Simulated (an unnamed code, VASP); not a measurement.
Two plane-wave programs on AlNi

INCAR

```
SYSTEM = AlNi
ALGO = Fast ; EDIFF = 1E-6
ENCUT = 520 ; GGA = PE
ISIF = 2 ; ISMEAR = 0
LASPH = .TRUE. ; LCHARG = .TRUE.
LELF = .TRUE. ; LREAL = .FALSE.
LVHAR = .TRUE. ; LWAVE = .FALSE.
NBANDS = 14 ; NELM = 60
PREC = Accurate ; SIGMA = 0.15
```

KPOINTS

```
k-points
0
G
  20 20 20
  0 0 0
```

POSCAR

```
AlNi
1.0
    2.7484293516      0.0000000000      0.0000000000
    0.0000000000      2.7484293516      0.0000000000
    0.0000000000      0.0000000000      2.7484293516
Al Ni
1 1
Direct
    0.0000000000      0.0000000000      0.0000000000
    0.5000000000      0.5000000000      0.5000000000
```

Input for the unnamed code:

```yaml
crystal:
  lattice:
    - [2.7484293516, 0.0, 0.0]
    - [0.0, 2.7484293516, 0.0]
    - [0.0, 0.0, 2.7484293516]
  atoms:
    - { symbol: Al, position: [0.0, 0.0, 0.0] }
    - { symbol: Ni, position: [0.5, 0.5, 0.5] }
basis:
  ecutwfc: 420
kpoints:
  mp_grid: { grid: [20, 20, 20] }
hamiltonian:
  xc: pbe
scf:
  occupations: { method: gaussian, width: 0.15 }
output:
  forces: true
  stress: true
  eigenvalues: true
```

Change from the starting cell: strain -0.050 along x and y, -0.050 along z, atoms carried along.

Alike in both runs: task single point; functional PBE; k mesh 20 × 20 × 20; occupations gaussian, width 0.15 eV; no spin polarisation.

|  | VASP | unnamed code |
| --- | --- | --- |
| version | VASP 6.6.1 | unnamed code |
| potentials or method | VASP PAW PBE potentials, release 64 (Al, Ni) | scalar-relativistic, plane waves, PAW |
| plane-wave cutoff (eV) | 520 | 420 |
| valence electrons in the cell | 13 | 21 |

|  | VASP | unnamed code | unnamed code less VASP |
| --- | --- | --- | --- |
| gap on the k mesh at the Fermi level (eV) | none | none | - |
| pressure (GPa) | 34.1 | 34.2 | +0.07 |

A gap of «none» marks a metal or a gap that the smearing closes. Both programs put the cell under a high pressure, so it lies far from rest at this level. VASP's potentials hold 13 valence electrons a cell and the unnamed code's 21, so a difference there can come from the potentials and not from the codes.

How long it took:

- unnamed code: 1.8 s of wall time on 2 threads of an Arm Neoverse V2, started by `dft run input.yaml --threads 2 --pin off --max-ram 5120MiB --backend cpu --events-out ev --progress --plain --runs-dir out`.

Each run was timed once on a shared host, so it is rough. A run may also have computed things that aren't shown. The unnamed code was a development build. These times show the scale of the cost.
